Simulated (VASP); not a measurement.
# SnSO in VASP: further runs

Runs on SnSO. Level: PBE. Tasks: single point.

Program: VASP 6.6.1. These are calculated values, not measurements. Logs are shortened: lines on timing, memory, paths and dates and some standing lists are left out, and cuts for length are marked.

## Step 1: The cell of the first run

The cell holds a slab with vacuum, 3 atoms: a = 3.290 Å, b = 3.290 Å, c = 29.111 Å, α = 90.00°, β = 90.00°, γ = 120.00°.

## Step 2: Single point, PBE (strain -4.0%)

INCAR

```
SYSTEM = SnSO
  PREC = Accurate
  ENCUT = 520
  EDIFF = 1E-6
  ISMEAR = -1
  SIGMA = 0.02
  LREAL = .False.
  LASPH = .True.
  NELM = 100
  ALGO = Normal
  ISIF = 2
  LWAVE = .False.
  LCHARG = .True.
  LDIPOL = .True.
  IDIPOL = 3
  DIPOL = 0.5 0.5 0.309
  GGA = PE
  LELF = .True.
  LVHAR = .True.
  LVACPOTAV = .True.
  NBANDS = 20
```

KPOINTS

```
regular mesh
0
Gamma
  12 12 1
  0 0 0
```

POSCAR

```
SnSO
1.0
    3.2901790327      0.0000000000      0.0000000000
   -1.6450895163      2.8493786253      0.0000000000
    0.0000000000      0.0000000000     29.1107887816
Sn O S
1 1 1
Direct
    0.0000000000      0.0000000000      0.3159230548
    0.3333333333      0.6666666667      0.3496407984
    0.6666666667      0.3333333333      0.2619273324
```

Potentials or basis: VASP PAW PBE potentials, release 64 (Sn_d, O, S).

On the command line:

```sh
> cat potpaw_PBE.64/Sn_d/POTCAR potpaw_PBE.64/O/POTCAR potpaw_PBE.64/S/POTCAR > POTCAR
> mpirun -np 1 vasp_std > vasp.out
```

OUTCAR:

```text
SYSTEM = SnSO
   PREC = Accurate
   ENCUT = 520
   EDIFF = 1E-6
   ISMEAR = -1
   LREAL = .False.
   LASPH = .True.
   NELM = 100
   ISIF = 2
   GGA = PE

 ion  position               nearest neighbor table
   1  0.000  0.000  0.316-   2 2.14   2 2.14   2 2.14   3 2.47   3 2.47   3 2.47
   2  0.333  0.667  0.350-   1 2.14   1 2.14   1 2.14
   3  0.667  0.333  0.262-   1 2.47   1 2.47   1 2.47

  LATTYP: Found a hexagonal cell.
 ALAT       =     3.2901790327
 C/A-ratio  =     8.8477825955

  Lattice vectors:

 A1 = (   3.2901790327,   0.0000000000,   0.0000000000)
 A2 = (  -1.6450895163,   2.8493786253,   0.0000000000)
 A3 = (   0.0000000000,   0.0000000000,  29.1107887816)

Analysis of symmetry for initial positions (statically):
=====================================================================
 Subroutine PRICEL returns:
 Original cell was already a primitive cell.

 Routine SETGRP: Setting up the symmetry group for a
 hexagonal supercell.

 Subroutine GETGRP returns: Found  6 space group operations
 (whereof  6 operations were pure point group operations)
 out of a pool of 24 trial point group operations.

The static configuration has the point symmetry C_3v.

Analysis of symmetry for dynamics (positions and initial velocities):
=====================================================================
 Subroutine PRICEL returns:
 Original cell was already a primitive cell.

 Routine SETGRP: Setting up the symmetry group for a
 hexagonal supercell.

 Subroutine GETGRP returns: Found  6 space group operations
 (whereof  6 operations were pure point group operations)
 out of a pool of 24 trial point group operations.

The dynamic configuration has the point symmetry C_3v.

 Subroutine INISYM returns: Found  6 space group operations
 (whereof  6 operations are pure point group operations),
 and found     1 'primitive' translations

----------------------------------------------------------------------------------------

                                     Primitive cell

  volume of cell :     272.9126

  direct lattice vectors                    reciprocal lattice vectors
     3.290179033  0.000000000  0.000000000     0.303934828  0.175476855  0.000000000
    -1.645089516  2.849378625  0.000000000     0.000000000  0.350953710  0.000000000
     0.000000000  0.000000000 29.110788782     0.000000000  0.000000000  0.034351525

  length of vectors
     3.290179033  3.290179033 29.110788782     0.350953710  0.350953710  0.034351525

  position of ions in fractional coordinates (direct lattice)
     0.000000000  0.000000000  0.315923055
     0.333333333  0.666666667  0.349640798
     0.666666667  0.333333333  0.261927332

  ion indices of the primitive-cell ions
   primitive index   ion index
                 1           1
                 2           2
                 3           3

----------------------------------------------------------------------------------------

 KPOINTS: regular mesh

Automatic generation of k-mesh.
 Grid dimensions read from file:
 generate k-points for:   12   12    1

 Generating k-lattice:

  Cartesian coordinates                     Fractional coordinates (reciprocal lattice)
     0.025327902  0.014623071  0.000000000     0.083333333  0.000000000  0.000000000
     0.000000000  0.029246143  0.000000000     0.000000000  0.083333333  0.000000000
     0.000000000  0.000000000  0.034351525     0.000000000  0.000000000  1.000000000

  Length of vectors
     0.029246143  0.029246143  0.034351525

  Shift w.r.t. Gamma in fractional coordinates (k-lattice)
     0.000000000  0.000000000  0.000000000

 Subroutine IBZKPT returns following result:
 ===========================================

 Found     19 irreducible k-points:

 Following reciprocal coordinates:
            Coordinates               Weight
  0.000000  0.000000  0.000000      1.000000
  0.083333  0.000000  0.000000      6.000000
  0.166667  0.000000  0.000000      6.000000
  0.250000 -0.000000  0.000000      6.000000
  0.333333  0.000000  0.000000      6.000000
  0.416667 -0.000000  0.000000      6.000000
[... 11 lines left out ...]
  0.333333  0.250000  0.000000     12.000000
  0.333333  0.333333  0.000000      2.000000
   k-points           NKPTS =     19   k-points in BZ     NKDIM =     19   number of bands    NBANDS=     20
   number of dos      NEDOS =    301   number of ions     NIONS =      3
   total plane-waves  NPLWV = 129024
   dimension x,y,z NGX =    24 NGY =   24 NGZ =  224
   dimension x,y,z NGXF=    48 NGYF=   48 NGZF=  448
   ions per type =               1   1   1
   NGX,Y,Z   is equivalent  to a cutoff of  12.13, 12.13, 12.79 a.u.
   NGXF,Y,Z  is equivalent  to a cutoff of  24.25, 24.25, 25.58 a.u.
 SYSTEM =  SnSO
   PREC   = accura    normal or accurate (medium, high low for compatibility)
   ISTART =      0    job   : 0-new  1-cont  2-samecut
   ICHARG =      2    charge: 1-file 2-atom 10-const
   ISPIN  =      1    spin polarized calculation?
   LNONCOLLINEAR =      F non collinear calculations
   LSORBIT =      F    spin-orbit coupling
   LASPH  =      T    aspherical Exc in radial PAW
   ENCUT  =  520.0 eV  38.22 Ry    6.18 a.u.   6.12  6.12 54.13*2*pi/ulx,y,z
   NELM   =    100;   NELMIN=  2; NELMDL= -5     # of ELM steps
   EDIFF  = 0.1E-05   stopping-criterion for ELM
   LREAL  =      F    real-space projection
   EDIFFG = 0.1E-04   stopping-criterion for IOM
   NSW    =      0    number of steps for IOM
   IBRION =     -1    ionic relax: 0-MD 1-quasi-New 2-CG
   NFREE  =      0    steps in history (QN), initial steepest desc. (CG)
   ISIF   =      2    stress and relaxation
   ISYM   =      2    0-nonsym 1-usesym 2-fastsym
   POTIM  = 0.5000    time-step for ionic-motion
   TEBEG  =    0.0;   TEEND  =   0.0 temperature during run
   PSTRESS=    0.0 pullay stress
   NELECT =      26.0000    total number of electrons
   NUPDOWN=      -1.0000    fix difference up-down
   EMIN   =  10.00;   EMAX   =-10.00  energy-range for DOS
   EFERMI =   0.00;   METHOD = LEGACY
   ISMEAR =    -1;   SIGMA  =   0.02  broadening in eV -4-tet -1-fermi 0-gaus
   EFERMI_NEDOS =   21; number of points for ismear=-14 and -15
   IALGO  =     38    algorithm
   IMIX   =      4    mixing-type and parameters
     AMIX     =   0.40;   BMIX     =  1.00
     AMIX_MAG =   1.60;   BMIX_MAG =  1.00
  volume/ion in A,a.u.               =      90.97       613.90
  Fermi-wavevector in a.u.,A,eV,Ry     =   0.747695  1.412939  7.606316  0.559048
  Thomas-Fermi vector in A             =   1.843810
   LORBIT       =      0    0 simple, 1 ext, 2 COOP (PROOUT), +10 PAW based schemes
   GGA     = PE    functional components
   LHFCALC =     F    Hartree Fock is set to
   AEXX    =    0.0000 exact exchange contribution
   IVDW    =     0    specifies the selected vdW correction
   LEPSILON=     F    determine dielectric tensor
   LRPA    =     F    only Hartree local field effects (RPA)
 non-spin polarized calculation
  energy-cutoff  :      520.00
  volume of cell :      272.91
 maximum number of plane-waves:      7404
   NGX = 13   NGY = 13   NGZ =109

 dipolmoment           0.000000      0.000000     -0.008458 electrons x Angstroem

 number of electron      26.0000016 magnetization

 dipolmoment           0.000000      0.000000      0.007527 electrons x Angstroem

 Free energy of the ion-electron system (eV)
  ---------------------------------------------------
  ext. energy  EPLUGINS =         0.00000000
  ---------------------------------------------------
  free energy    TOTEN  =       -14.98098998 eV

  energy without entropy =      -14.98098997  energy(sigma->0) =      -14.98098998

 E-fermi :  -3.1961     XC(G=0):  -2.2273

 val. band max:       -3.4780827582   @ k =   0.0000   0.0000   0.0000
 cond. band min:      -2.9285153698   @ k =   0.0000   0.0000   0.0000
 fundamental gap:      0.5495673884
 Fermi energy:        -3.1961439222

 k-point     1 :       0.0000    0.0000    0.0000
  band No.  band energies     occupation
      1     -25.3677      2.00000
      2     -25.3213      2.00000
      3     -25.3213      2.00000
      4     -25.1549      2.00000
      5     -25.1549      2.00000
      6     -22.8682      2.00000
[... 12 lines left out ...]
     19       2.6510      0.00000
     20       3.2335      0.00000

 k-point     2 :       0.0833    0.0000    0.0000
  band No.  band energies     occupation
      1     -25.4027      2.00000
      2     -25.3085      2.00000
      3     -25.3034      2.00000
      4     -25.1667      2.00000
      5     -25.1559      2.00000
      6     -22.7925      2.00000
[... 12 lines left out ...]
     19       2.7749      0.00000
     20       3.2436      0.00000

 k-point     3 :       0.1667    0.0000    0.0000
  band No.  band energies     occupation
      1     -25.4899      2.00000
      2     -25.2758      2.00000
      3     -25.2666      2.00000
      4     -25.1901      2.00000
      5     -25.1563      2.00000
      6     -22.5827      2.00000
[... 12 lines left out ...]
     19       3.1344      0.00000
     20       3.5754      0.00000

 k-point     4 :       0.2500   -0.0000    0.0000
  band No.  band energies     occupation
      1     -25.6028      2.00000
      2     -25.2443      2.00000
      3     -25.2411      2.00000
      4     -25.1915      2.00000
      5     -25.1461      2.00000
      6     -22.2838      2.00000
[... 12 lines left out ...]
     19       3.6257      0.00000
     20       3.8252      0.00000

 k-point     5 :       0.3333    0.0000    0.0000
  band No.  band energies     occupation
      1     -25.7088      2.00000
      2     -25.2602      2.00000
      3     -25.2260      2.00000
      4     -25.1538      2.00000
      5     -25.1155      2.00000
      6     -21.9635      2.00000
[... 12 lines left out ...]
     19       4.3466      0.00000
     20       4.4822      0.00000

 k-point     6 :       0.4167   -0.0000    0.0000
  band No.  band energies     occupation
      1     -25.7823      2.00000
      2     -25.2760      2.00000
      3     -25.2246      2.00000
      4     -25.1225      2.00000
      5     -25.0830      2.00000
      6     -21.7106      2.00000
[... 12 lines left out ...]
     19       4.7265      0.00000
     20       5.2398      0.00000

 k-point     7 :       0.5000   -0.0000    0.0000
  band No.  band energies     occupation
      1     -25.8085      2.00000
      2     -25.2819      2.00000
      3     -25.2252      2.00000
      4     -25.1111      2.00000
      5     -25.0699      2.00000
      6     -21.6132      2.00000
[... 12 lines left out ...]
     19       5.4424      0.00000
     20       6.2598      0.00000
[... 162 lines left out ...]
 k-point    15 :       0.3333    0.1667    0.0000
  band No.  band energies     occupation
      1     -25.7482      2.00000
      2     -25.2824      2.00000
      3     -25.2440      2.00000
      4     -25.1478      2.00000
      5     -25.0949      2.00000
      6     -21.5906      2.00000
[... 12 lines left out ...]
     19       5.2315      0.00000
     20       5.6061      0.00000

 k-point    16 :       0.4167    0.1667    0.0000
  band No.  band energies     occupation
      1     -25.7662      2.00000
      2     -25.2843      2.00000
      3     -25.2488      2.00000
      4     -25.1190      2.00000
      5     -25.1084      2.00000
      6     -21.5010      2.00000
[... 12 lines left out ...]
     19       5.7996      0.00000
     20       6.6628      0.00000

 k-point    17 :       0.2500    0.2500    0.0000
  band No.  band energies     occupation
      1     -25.7236      2.00000
      2     -25.3062      2.00000
      3     -25.2198      2.00000
      4     -25.1775      2.00000
      5     -25.0970      2.00000
      6     -21.5831      2.00000
[... 12 lines left out ...]
     19       5.3003      0.00000
     20       5.5362      0.00000

 k-point    18 :       0.3333    0.2500    0.0000
  band No.  band energies     occupation
      1     -25.7353      2.00000
      2     -25.3248      2.00000
      3     -25.2148      2.00000
      4     -25.1535      2.00000
      5     -25.1155      2.00000
      6     -21.4354      2.00000
[... 12 lines left out ...]
     19       6.0193      0.00000
     20       6.5300      0.00000

 k-point    19 :       0.3333    0.3333    0.0000
  band No.  band energies     occupation
      1     -25.7262      2.00000
      2     -25.3447      2.00000
      3     -25.1863      2.00000
      4     -25.1667      2.00000
      5     -25.1305      2.00000
      6     -21.3762      2.00000
[... 12 lines left out ...]
     19       6.5176      0.00000
     20       6.7222      0.00000

------------------------ aborting loop because EDIFF is reached ----------------------------------------

  FORCE on cell =-STRESS in cart. coord.  units (eV):
  Direction    XX          YY          ZZ          XY          YZ          ZX
  --------------------------------------------------------------------------------------
  -------------------------------------------------------------------------------------
  Total        4.9090399      4.9090399      1.1198068      0.0000000      0.0000000     -0.0000000
  in kB       28.8193035     28.8193035      6.5740049      0.0000000      0.0000000     -0.0000000
  external PRESSURE =      21.4042040 kB  Pullay stress =       0.0000000 kB

 VOLUME and BASIS-vectors are now :
 -----------------------------------------------------------------------------
  energy-cutoff  :      520.00
  volume of cell :      272.91
      direct lattice vectors                 reciprocal lattice vectors
     3.290179033  0.000000000  0.000000000     0.303934828  0.175476855  0.000000000
    -1.645089516  2.849378625  0.000000000     0.000000000  0.350953710  0.000000000
     0.000000000  0.000000000 29.110788782     0.000000000  0.000000000  0.034351525

 POSITION                                       TOTAL-FORCE (eV/Angst)
 -----------------------------------------------------------------------------------
      0.00000      0.00000      9.19677        -0.000000      0.000000     -0.126023
     -0.00000      1.89959     10.17832         0.000000      0.000000      0.531893
      1.64509      0.94979      7.62491         0.000000     -0.000000     -0.405870
 -----------------------------------------------------------------------------------
    total drift:                               -0.000000     -0.000000     -0.000472

  FREE ENERGIE OF THE ION-ELECTRON SYSTEM (eV)
  ---------------------------------------------------
  free  energy   TOTEN  =       -14.9809899834 eV

  energy  without entropy=      -14.9809899707  energy(sigma->0) =      -14.98098998

 vacuum level on the upper side and lower side of the slab         2.334         2.189
```

It took 80 s on 1 thread of Intel Xeon 6975P-C (Granite Rapids), shared host; peak memory 0.39 GiB.

What came out:

```
Free energy            : -14.9810 eV
Largest force          : 0.532 eV/Å
Band gap on the k mesh : 0.55 eV
```

Forces in eV/Å, atoms in the order of the input:
```
Sn   0.000  0.000 -0.126
O    0.000  0.000  0.532
S    0.000  0.000 -0.406
```

Caveat: the cell differs from its parent crystal (strain -4.0%); semilocal functionals underestimate gaps, and a narrow one can read as zero; spin-orbit coupling is left out, which moves the levels of the heavy elements.

(Part 1 of 2 ends here.)
